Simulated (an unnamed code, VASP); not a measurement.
## Ti: VASP beside the unnamed code

POSCAR

```
Ti
1.0
    2.9358559451      0.0000000000      0.0000000000
   -1.4679279726      2.5425258303      0.0000000000
    0.0000000000      0.0000000000      4.6416239676
Ti
2
Direct
    0.3333333333      0.6666666667      0.2500000000
    0.6666666667      0.3333333333      0.7500000000
```

INCAR.step1

```
SYSTEM = Ti
PREC = Accurate ; ENCUT = 520
ISMEAR = 0 ; SIGMA = 0.1
LREAL = .False. ; LASPH = .True.
NELM = 60 ; NBANDS = 19
GGA = PE ; ALGO = Normal
EDIFF = 1E-4 ; LWAVE = .True.
LCHARG = .False.
```

File INCAR.step2:

```
SYSTEM = Ti
PREC = Accurate ; ENCUT = 520
EDIFF = 1E-6 ; ISMEAR = 0
SIGMA = 0.1 ; LREAL = .False.
LASPH = .True. ; NELM = 60
ALGO = Normal ; ISIF = 2
LWAVE = .False. ; LCHARG = .False.
METAGGA = R2SCAN ; LMIXTAU = .True.
NBANDS = 19 ; ISTART = 1
```

Contents of KPOINTS:

```
regular mesh
0
Gamma
  12 12 7
  0 0 0
```

Input for the unnamed code:

```yaml
crystal:
  lattice:
    - [2.9358559451, 0.0, 0.0]
    - [-1.4679279726, 2.5425258303, 0.0]
    - [0.0, 0.0, 4.6416239676]
  atoms:
    - { symbol: Ti, position: [0.3333333333, 0.6666666667, 0.25] }
    - { symbol: Ti, position: [0.6666666667, 0.3333333333, 0.75] }
hamiltonian:
  xc: r2scan
  pseudopotentials:
    kind: paw
    paw:
      Ti: "pseudopotentials/Ti.paw"
basis:
  ecutwfc: 500
  fft_grid_basis: typed
kpoints:
  mp_grid: { grid: [12, 12, 7], shift: [0, 0, 0] }
magnetization:
  spin_polarized: false
scf:
  occupations: { method: gaussian, width: 0.1 }
  lower_state_search: "off"
output:
  stress: true
```

Alike in both runs: task single point; functional r2SCAN; k mesh 12 × 12 × 7; occupations gaussian, width 0.1 eV; no spin polarisation.

|  | VASP | unnamed code |
| --- | --- | --- |
| version | VASP 6.6.1 | unnamed code |
| potentials or method | VASP PAW PBE potentials, release 64 (Ti_sv) | plane waves (500 eV) with PAW, scalar-relativistic |
| plane-wave cutoff (eV) | 520 | 500 |
| valence electrons in the cell | 24 | 24 |

The unnamed code gave:

| Quantity | Value |
| --- | --- |
| pressure (GPa) | -0.1 |
| traceless stress, the component that is largest in VASP (GPa) | -0.09 |

Q: Which values does VASP return?

A: Pressure (GPa): 0.2; traceless stress, the component that is largest in VASP (GPa): -0.08.

VASP's potentials were made for PBE, not for r2SCAN. The functional is the same, so the differences come from potentials, cutoffs and numerics.

How long it took:

- unnamed code: 8.4 s of wall time on 1 thread of an Intel Xeon Platinum 8259CL (Skylake/Cascade Lake), started by `dft run input.yaml --threads 1 --pin off --max-ram 3584MiB --backend cpu --events-out ev --progress --plain --runs-dir out`.

Each run was timed once on a host shared with other jobs, which can slow it. A run may also have computed things that aren't shown. The unnamed code was a development build.
